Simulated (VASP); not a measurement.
# MgO (Fm-3m) in VASP: a series of runs

Runs on MgO. Level: PBE+D3(BJ). Tasks: single point, relaxation of cell and atoms.

All numbers are computed with VASP 6.6.1; they aren't measurements. Logs are shortened: lines on timing, memory, paths and dates and some standing lists are left out, and cuts for length are marked.

**The experiment to reproduce.**

From “Electronic structure of alkaline earth and post-transition metal oxides”, 2009, arxiv:0908.1581, for a bulk crystal of MgO: band gap 7.83 eV.

The results are compared with them further down.

## (1) The cell of the first run

Symmetry: Fm-3m, No. 225, cubic system. The conventional cell has a = 4.208 Å, b = 4.208 Å, c = 4.208 Å, α = 90.00°, β = 90.00°, γ = 90.00°. Within 2.8 Å of Mg (site symmetry m-3m) lie 6 O at 2.10 Å. O (site symmetry m-3m) has 6 Mg at 2.10 Å within 2.8 Å.

## (2) Single point, PBE+D3(BJ)

File INCAR:

```
  ALGO = Normal
  EDIFF = 1E-6
  ENCUT = 600
  GGA = PE
  GGA_COMPAT = F
  ISIF = 2
  ISMEAR = 0
  IVDW = 12
  LASPH = T
  LCHARG = F
  LREAL = F
  LWAVE = F
  NBANDS = 11
  NELM = 120
  PREC = Accurate
  SIGMA = 0.02
```

File KPOINTS:

```
k-points
0
Gamma
  10 10 10
```

File POSCAR:

```
MgO
1.0
    0.0000000000      2.1038527155      2.1038527155
    2.1038527155      0.0000000000      2.1038527155
    2.1038527155      2.1038527155      0.0000000000
Mg O
1 1
Direct
    0.0000000000      0.0000000000      0.0000000000
    0.5000000000      0.5000000000      0.5000000000
```

Potentials or basis: VASP PAW PBE potentials, release 64 (Mg, O).

On the command line:

```
> cat potpaw_PBE.64/Mg/POTCAR potpaw_PBE.64/O/POTCAR > POTCAR
> mpirun -np 1 vasp_std > vasp.out
```

OUTCAR:

```text
EDIFF = 1E-6
   ENCUT = 600
   GGA = PE
   ISIF = 2
   ISMEAR = 0
   IVDW = 12
   LASPH = T
   LREAL = F
   NELM = 120
   PREC = Accurate
 IVDW          = 12

 ion  position               nearest neighbor table
   1  0.000  0.000  0.000-   2 2.10   2 2.10   2 2.10   2 2.10   2 2.10   2 2.10
   2  0.500  0.500  0.500-   1 2.10   1 2.10   1 2.10   1 2.10   1 2.10   1 2.10

  LATTYP: Found a face centered cubic cell.
 ALAT       =     4.2077054310

  Lattice vectors:

 A1 = (   0.0000000000,   2.1038527155,   2.1038527155)
 A2 = (   2.1038527155,   0.0000000000,   2.1038527155)
 A3 = (   2.1038527155,   2.1038527155,   0.0000000000)

Analysis of symmetry for initial positions (statically):
=====================================================================
 Subroutine PRICEL returns:
 Original cell was already a primitive cell.

 Routine SETGRP: Setting up the symmetry group for a
 face centered cubic supercell.

 Subroutine GETGRP returns: Found 48 space group operations
 (whereof 48 operations were pure point group operations)
 out of a pool of 48 trial point group operations.

The static configuration has the point symmetry O_h .

Analysis of symmetry for dynamics (positions and initial velocities):
=====================================================================
 Subroutine PRICEL returns:
 Original cell was already a primitive cell.

 Routine SETGRP: Setting up the symmetry group for a
 face centered cubic supercell.

 Subroutine GETGRP returns: Found 48 space group operations
 (whereof 48 operations were pure point group operations)
 out of a pool of 48 trial point group operations.

The dynamic configuration has the point symmetry O_h .

 Subroutine INISYM returns: Found 48 space group operations
 (whereof 48 operations are pure point group operations),
 and found     1 'primitive' translations

----------------------------------------------------------------------------------------

                                     Primitive cell

  volume of cell :      18.6241

  direct lattice vectors                    reciprocal lattice vectors
     0.000000000  2.103852715  2.103852715    -0.237659222  0.237659222  0.237659222
     2.103852715  0.000000000  2.103852715     0.237659222 -0.237659222  0.237659222
     2.103852715  2.103852715  0.000000000     0.237659222  0.237659222 -0.237659222

  length of vectors
     2.975297043  2.975297043  2.975297043     0.411637848  0.411637848  0.411637848

  position of ions in fractional coordinates (direct lattice)
     0.000000000  0.000000000  0.000000000
     0.500000000  0.500000000  0.500000000

  ion indices of the primitive-cell ions
   primitive index   ion index
                 1           1
                 2           2

----------------------------------------------------------------------------------------

 KPOINTS: k-points

Automatic generation of k-mesh.
 Grid dimensions read from file:
 generate k-points for:   10   10   10

 Generating k-lattice:

  Cartesian coordinates                     Fractional coordinates (reciprocal lattice)
    -0.023765922  0.023765922  0.023765922     0.100000000  0.000000000  0.000000000
     0.023765922 -0.023765922  0.023765922     0.000000000  0.100000000  0.000000000
     0.023765922  0.023765922 -0.023765922     0.000000000  0.000000000  0.100000000

  Length of vectors
     0.041163785  0.041163785  0.041163785

  Shift w.r.t. Gamma in fractional coordinates (k-lattice)
     0.000000000  0.000000000  0.000000000

 Subroutine IBZKPT returns following result:
 ===========================================

 Found     47 irreducible k-points:

 Following reciprocal coordinates:
            Coordinates               Weight
  0.000000  0.000000  0.000000      1.000000
  0.100000  0.000000  0.000000      8.000000
  0.200000  0.000000  0.000000      8.000000
  0.300000  0.000000  0.000000      8.000000
  0.400000  0.000000  0.000000      8.000000
  0.500000  0.000000  0.000000      4.000000
[... 16 lines left out ...]
  0.300000  0.300000  0.000000      6.000000
  0.400000  0.300000  0.000000     24.000000
 [... further k-points ...]
   k-points           NKPTS =     47   k-points in BZ     NKDIM =     47   number of bands    NBANDS=     11
   number of dos      NEDOS =    301   number of ions     NIONS =      2
   total plane-waves  NPLWV =  13824
   dimension x,y,z NGX =    24 NGY =   24 NGZ =   24
   dimension x,y,z NGXF=    48 NGYF=   48 NGZF=   48
   ions per type =               1   1
   NGX,Y,Z   is equivalent  to a cutoff of  13.41, 13.41, 13.41 a.u.
   NGXF,Y,Z  is equivalent  to a cutoff of  26.82, 26.82, 26.82 a.u.
 SYSTEM =  unknown system
   PREC   = accura    normal or accurate (medium, high low for compatibility)
   ISTART =      0    job   : 0-new  1-cont  2-samecut
   ICHARG =      2    charge: 1-file 2-atom 10-const
   ISPIN  =      1    spin polarized calculation?
   LNONCOLLINEAR =      F non collinear calculations
   LSORBIT =      F    spin-orbit coupling
   LASPH  =      T    aspherical Exc in radial PAW
   ENCUT  =  600.0 eV  44.10 Ry    6.64 a.u.   5.94  5.94  5.94*2*pi/ulx,y,z
   NELM   =    120;   NELMIN=  2; NELMDL= -5     # of ELM steps
   EDIFF  = 0.1E-05   stopping-criterion for ELM
   LREAL  =      F    real-space projection
   EDIFFG = 0.1E-04   stopping-criterion for IOM
   NSW    =      0    number of steps for IOM
   IBRION =     -1    ionic relax: 0-MD 1-quasi-New 2-CG
   NFREE  =      0    steps in history (QN), initial steepest desc. (CG)
   ISIF   =      2    stress and relaxation
   ISYM   =      2    0-nonsym 1-usesym 2-fastsym
   POTIM  = 0.5000    time-step for ionic-motion
   TEBEG  =    0.0;   TEEND  =   0.0 temperature during run
   PSTRESS=    0.0 pullay stress
   NELECT =       8.0000    total number of electrons
   NUPDOWN=      -1.0000    fix difference up-down
   EMIN   =  10.00;   EMAX   =-10.00  energy-range for DOS
   EFERMI =   0.00;   METHOD = LEGACY
   ISMEAR =     0;   SIGMA  =   0.02  broadening in eV -4-tet -1-fermi 0-gaus
   EFERMI_NEDOS =   21; number of points for ismear=-14 and -15
   IALGO  =     38    algorithm
   IMIX   =      4    mixing-type and parameters
     AMIX     =   0.40;   BMIX     =  1.00
     AMIX_MAG =   1.60;   BMIX_MAG =  1.00
  volume/ion in A,a.u.               =       9.31        62.84
  Fermi-wavevector in a.u.,A,eV,Ry     =   1.235225  2.334237 20.759517  1.525781
  Thomas-Fermi vector in A             =   2.369883
   LORBIT       =      0    0 simple, 1 ext, 2 COOP (PROOUT), +10 PAW based schemes
   GGA     = PE    functional components
   LHFCALC =     F    Hartree Fock is set to
   AEXX    =    0.0000 exact exchange contribution
   IVDW    =    12    specifies the selected vdW correction
   LEPSILON=     F    determine dielectric tensor
   LRPA    =     F    only Hartree local field effects (RPA)
 non-spin polarized calculation
 Gauss-broadening in eV      SIGMA  =   0.02
  energy-cutoff  :      600.00
  volume of cell :       18.62
 maximum number of plane-waves:       636
   NGX = 11   NGY = 11   NGZ = 11

 number of electron       8.0000005 magnetization

 Free energy of the ion-electron system (eV)
  ---------------------------------------------------
  ext. energy  EPLUGINS =         0.00000000
  ---------------------------------------------------
  free energy    TOTEN  =       -11.90734461 eV

  energy without entropy =      -11.90734461  energy(sigma->0) =      -11.90734461

 E-fermi :   3.3508     XC(G=0): -11.0930

 val. band max:        3.2083090481   @ k =   0.0000   0.0000   0.0000
 cond. band min:       7.9663378740   @ k =   0.0000   0.0000   0.0000
 fundamental gap:      4.7580288259
 Fermi energy:         3.3508284903

 k-point     1 :       0.0000    0.0000    0.0000
  band No.  band energies     occupation
      1     -14.0701      2.00000
      2       3.2083      2.00000
      3       3.2083      2.00000
      4       3.2083      2.00000
      5       7.9663      0.00000
      6      19.0282      0.00000
      7      19.0282      0.00000
      8      19.0282      0.00000
      9      22.9519      0.00000
     10      24.7310      0.00000
     11      24.7310      0.00000

 k-point     2 :       0.1000    0.0000    0.0000
  band No.  band energies     occupation
      1     -13.9640      2.00000
      2       2.5560      2.00000
      3       3.1403      2.00000
      4       3.1403      2.00000
      5       8.5946      0.00000
      6      17.7775      0.00000
      7      19.2694      0.00000
      8      19.2694      0.00000
      9      24.0074      0.00000
     10      24.0074      0.00000
     11      24.6148      0.00000

 k-point     3 :       0.2000    0.0000    0.0000
  band No.  band energies     occupation
      1     -13.6720      2.00000
      2       1.2323      2.00000
      3       2.9683      2.00000
      4       2.9683      2.00000
      5       9.7905      0.00000
      6      16.2656      0.00000
      7      19.7572      0.00000
      8      19.7572      0.00000
      9      23.3168      0.00000
     10      23.3168      0.00000
     11      25.5246      0.00000

 k-point     4 :       0.3000    0.0000    0.0000
  band No.  band energies     occupation
      1     -13.2775      2.00000
      2      -0.0932      2.00000
      3       2.7662      2.00000
      4       2.7662      2.00000
      5      10.7246      0.00000
      6      15.5835      0.00000
      7      19.8784      0.00000
      8      19.8784      0.00000
      9      23.7615      0.00000
     10      23.7615      0.00000
     11      24.9100      0.00000
[... 239 lines left out ...]
 k-point    22 :      -0.2000    0.2000    0.0000
  band No.  band energies     occupation
      1     -13.1604      2.00000
      2       0.1045      2.00000
      3       1.8679      2.00000
      4       2.7623      2.00000
      5      11.6847      0.00000
      6      15.1329      0.00000
      7      18.3562      0.00000
      8      21.0421      0.00000
      9      21.7114      0.00000
     10      24.6106      0.00000
     11      28.1009      0.00000

 k-point    23 :       0.3000    0.3000    0.0000
  band No.  band energies     occupation
      1     -13.0745      2.00000
      2       0.0496      2.00000
      3       2.2683      2.00000
      4       2.2683      2.00000
      5      12.0944      0.00000
      6      13.6503      0.00000
      7      17.6742      0.00000
      8      21.1839      0.00000
      9      21.1839      0.00000
     10      27.3901      0.00000
     11      30.6518      0.00000

 k-point    24 :       0.4000    0.3000    0.0000
  band No.  band energies     occupation
      1     -12.8258      2.00000
      2      -0.3766      2.00000
      3       1.9012      2.00000
      4       2.1206      2.00000
      5      12.8117      0.00000
      6      13.4011      0.00000
      7      16.8450      0.00000
      8      21.4287      0.00000
      9      21.6355      0.00000
     10      28.1357      0.00000
     11      30.2489      0.00000

 [... further k-points ...]

------------------------ aborting loop because EDIFF is reached ----------------------------------------

 Edisp (eV)   -0.58809

 E8    (eV) :    -0.2303

  FORCE on cell =-STRESS in cart. coord.  units (eV):
  Direction    XX          YY          ZZ          XY          YZ          ZX
  --------------------------------------------------------------------------------------
  -------------------------------------------------------------------------------------
  Total      -0.11503    -0.11503    -0.11503     0.00000     0.00000     0.00000
  in kB      -9.89595    -9.89595    -9.89595     0.00000     0.00000     0.00000
  external pressure =       -9.90 kB  Pullay stress =        0.00 kB

 VOLUME and BASIS-vectors are now :
 -----------------------------------------------------------------------------
  energy-cutoff  :      600.00
  volume of cell :       18.62
      direct lattice vectors                 reciprocal lattice vectors
     0.000000000  2.103852715  2.103852715    -0.237659222  0.237659222  0.237659222
     2.103852715  0.000000000  2.103852715     0.237659222 -0.237659222  0.237659222
     2.103852715  2.103852715  0.000000000     0.237659222  0.237659222 -0.237659222

 POSITION                                       TOTAL-FORCE (eV/Angst)
 -----------------------------------------------------------------------------------
      0.00000      0.00000      0.00000        -0.000000     -0.000000      0.000000
      2.10385      2.10385      2.10385         0.000000      0.000000      0.000000
 -----------------------------------------------------------------------------------
    total drift:                               -0.000000     -0.000000      0.000000

  FREE ENERGIE OF THE ION-ELECTRON SYSTEM (eV)
  ---------------------------------------------------
  free  energy   TOTEN  =       -12.4954369734 eV

  energy  without entropy=      -12.4954369734  energy(sigma->0) =      -12.49543697
```

It took 7 s on 1 thread of Intel Xeon 8481C, shared host; peak memory 0.16 GiB.

What came out:

| Property | Result |
| --- | --- |
| Free energy | -12.4954 eV |
| Pressure | -1.0 GPa |
| Band gap on the k mesh | 4.76 eV |
| Dispersion energy per atom | -0.294 eV |

## (3) Relaxation of cell and atoms, PBE+D3(BJ)

This run uses another cell than the first one, of 9.59 Å³/atom.

File INCAR:

```
  PREC = Accurate
  ENCUT = 600
  EDIFF = 1E-7
  ISMEAR = 0
  SIGMA = 0.02
  LREAL = F
  LASPH = T
  NELM = 120
  ALGO = Normal
  ISIF = 3
  LWAVE = F
  LCHARG = F
  GGA = PE
  IVDW = 12
  IBRION = 2
  NSW = 100
  EDIFFG = -0.002
  GGA_COMPAT = F
  NELMIN = 4
```

File KPOINTS:

```
regular mesh
0
Gamma
  10 10 10
```

File POSCAR:

```
MgO
1.0
    0.0000000000      2.1245000000      2.1245000000
    2.1245000000      0.0000000000      2.1245000000
    2.1245000000      2.1245000000      0.0000000000
Mg O
1 1
Direct
    0.0000000000      0.0000000000      0.0000000000
    0.5000000000      0.5000000000      0.5000000000
```

Potentials or basis: VASP PAW PBE potentials, release 64 (Mg, O).

On the command line:

```
> cat potpaw_PBE.64/Mg/POTCAR potpaw_PBE.64/O/POTCAR > POTCAR
> mpirun -np 1 vasp_std > vasp.out
```

Wall time 14 s (1 thread of Intel Xeon 8481C, shared host); peak memory 0.16 GiB.

It converged, with:

```
Free energy                           : -12.4972 eV
Relaxed volume                        : 9.25 Å³/atom
Relaxed cell                          : a = 2.969 Å, b = 2.969 Å, c = 2.969 Å, α = 60.00°, β = 60.00°, γ = 60.00°
Space group after relaxing (to 0.1 Å) : Fm-3m (No. 225)
Energy gained by relaxing             : 5.8 meV/atom
Ionic steps                           : 3
Pressure after relaxing               : 0.0 GPa
Band gap on the k mesh                : 4.82 eV
Dispersion energy per atom            : -0.296 eV
```

Step by step:
| step | energy change (eV) | largest force (eV/Å) | pressure (GPa) | volume (Å³) |
| --- | --- | --- | --- | --- |
| 1 | 0.0000 | 0.0000 | -5.40 | 19.18 |
| 2 | -0.0103 | 0.0000 | 1.92 | 18.30 |
| 3 | -0.0116 | 0.0000 | 0.00 | 18.51 |

Final structure:
```
Mg O
1.0
     0.00000    2.09946    2.09946
     2.09946    0.00000    2.09946
     2.09946    2.09946    0.00000
Mg O
1 1
Direct
  0.00000 0.00000 0.00000
  0.50000 0.50000 0.50000
```

Levels at points of the mesh, in eV from the valence-band top:
```csv
k point,band 1,band 2,band 3,band 4,band 5,band 6,band 7,band 8
"(0.00, 0.00, 0.00)",-17.31,0.00,0.00,0.00,4.82,15.86,15.86,15.86
"(0.50, 0.00, 0.00)",-16.00,-4.66,-0.66,-0.66,7.96,12.71,16.41,16.41
"(0.50, 0.50, 0.00)",-15.74,-4.12,-1.36,-1.36,9.13,10.08,13.20,19.12
```

(Part 1 of 2 ends here.)
